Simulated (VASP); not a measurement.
A run of VASP 6.6.1:

INCAR

```
PREC = Accurate
ENCUT = 500
EDIFF = 1E-6
ISMEAR = -1
SIGMA = 0.1
LREAL = F
LASPH = T
NELM = 120
ALGO = Normal
ISIF = 2
LWAVE = F
LCHARG = T
GGA = PE
LELF = T
LVHAR = T
NBANDS = 21
GGA_COMPAT = F
```

The input KPOINTS:

```
regular mesh
0
Gamma
  10 10 10
```

The input POSCAR:

```
Sn
1.0
    4.5726370000      0.0000000000      0.0000000000
    2.2863185000      3.9600198043      0.0000000000
    2.2863185000      1.3200066014      3.7335424763
Sn
2
Direct
    0.0000000000      0.0000000000      0.0000000000
    0.2500000000      0.2500000000      0.2500000000
```

Potentials or basis: VASP PAW PBE potentials, release 64 (Sn_d).

The run is started by

```bash
$ cat potpaw_PBE.64/Sn_d/POTCAR > POTCAR
$ mpirun -np 1 vasp_std > vasp.out
```

Hardware: 1 thread of Intel Xeon 8481C, with other jobs on the host.

Q: Estimate the wall time of this run.

A: Run time: 43 s on 1 thread of Intel Xeon 8481C (shared host), peak memory 0.22 GiB. Counts: scf iterations 12, k points 47.
